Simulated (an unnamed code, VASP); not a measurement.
**Two plane-wave programs on CsPbBr3**

```
Cs Pb Br
1.0
    -4.05725    4.05725    5.95407
     4.05725   -4.05725    5.95407
     4.05725    4.05725   -5.95407
Cs Pb Br
2 2 6
Direct
  0.75000 0.25000 0.50000
  0.25000 0.75000 0.50000
  0.00000 0.00000 0.00000
  0.50000 0.50000 0.00000
  0.25000 0.25000 0.00000
  0.75000 0.75000 0.00000
  0.68440 0.18440 0.86881
  0.31560 0.81560 0.13119
  0.18440 0.31560 0.50000
  0.81560 0.68440 0.50000
```

Alike in both runs: functional PBEsol; k mesh 6 × 6 × 6; occupations gaussian, width 0.02 eV; no spin polarisation.

The unnamed code relaxed the structure, and its values are those at the end. VASP's run is a single point on that final structure, the one shown.

|  | VASP | unnamed code |
| --- | --- | --- |
| version | VASP 6.6.1 | unnamed code |
| potentials or method | VASP PAW PBE potentials, release 64 (Cs_sv, Pb_d, Br) | scalar-relativistic, plane waves, PAW |
| plane-wave cutoff (eV) | 500 | 420 |
| valence electrons in the cell | 88 | 88 |

|  | VASP | unnamed code | unnamed code less VASP |
| --- | --- | --- | --- |
| gap on the k mesh at the Fermi level (eV) | 1.65 | 1.65 | 0.000 |
| least direct gap on the mesh (eV) | 1.65 | 1.65 | 0.000 |
| pressure (GPa) | 0.0 | 0.0 | -0.01 |

VASP's potentials were made for PBE, not for PBEsol. With one functional, cell and mesh, what is left measures potentials, basis and numerics.

Neither program's run includes spin-orbit coupling.

How long it took:

|  | unnamed code | VASP |
| --- | --- | --- |
| wall time | 118 s | not given |
| run on | 2 threads | 1 core |
| processor | Arm Neoverse V2 | Intel Xeon Platinum 8488C (Sapphire Rapids) |
| launch command | `dft run input.yaml --threads 2 --pin off --max-ram 5120MiB --backend cpu --events-out ev --progress --plain --runs-dir out` | `mpirun -np 1 vasp_std > vasp.out` |

Each time is that of a single run on a host shared with other jobs, which can slow it. The unnamed code's time covers its whole relaxation, of 6 steps. The unnamed code was a development build. These times show the scale of the cost.
